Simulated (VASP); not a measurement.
Set up this calculation in VASP 6.6.1, as the native input.

| Property | Result |
| --- | --- |
| Task | single point |
| Functional | PBEsol |
| Potentials or basis | VASP PAW PBE potentials, release 64 (Nb_sv) |
| Cutoff | 500 eV |
| k mesh | 8 × 8 × 2 |
| Occupations | fermi-dirac, width 0.1 eV |
| Spin | no spin polarisation |
| Dipole correction | no |
| Further INCAR settings | ALGO = Normal; EDIFF = 1e-06; NBANDS = 20 |

The structure of Nb lies in POSCAR:

```
Nb
1.0
    3.4361570000      0.0000000000      0.0000000000
   -1.7180790000      2.9757990000      0.0000000000
    0.0000000000      0.0000000000     12.9486220000
Nb
2
Direct
    0.0000000000      0.0000000000      0.2619070000
    0.0000000000      0.0000000000      0.7380930000
```

This isn't the form of Nb at room conditions, which is bcc.

These files were run (other wordings do the same):

INCAR

```
ALGO     = Normal         # electronic algorithm
EDIFF    = 1E-6           # SCF threshold, eV
ENCUT    = 500            # plane-wave cutoff, eV
GGA      = PS             # functional
GGA_COMPAT= False        
ISIF     = 2              # what is computed and relaxed
ISMEAR   = -1             # smearing method
LASPH    = True           # aspherical terms in the spheres
LCHARG   = True           # write CHGCAR
LELF     = True           # ELF
LREAL    = False          # projectors in reciprocal space
LVHAR    = True         
LWAVE    = False          # write WAVECAR
NBANDS   = 20             # bands
NELM     = 120            # most SCF steps
PREC     = Accurate       # precision mode
SIGMA    = 0.1            # smearing width, eV
```

KPOINTS

```
k-points
0
Gamma
  8 8 2
```

Potentials or basis: VASP PAW PBE potentials, release 64 (Nb_sv).

Launch:

```console
$ cat potpaw_PBE.64/Nb_sv/POTCAR > POTCAR
$ mpirun -np 1 vasp_std > vasp.out
```

Results of the run:

- Pressure: -12.1 GPa
- Largest force: 0.041 eV/Å
- Band gap on the k mesh: zero (bands 13 and 14 overlap by 0.94 eV)

Caveat: the stress differs along the axes, from -18 to -1 GPa; the PAW data sets were made with another functional, which shifts forces and pressure a little.

Run time: 74 s on 1 thread of AMD EPYC 7R13 Processor (Zen 3), with other jobs on the host, peak memory 0.21 GiB.
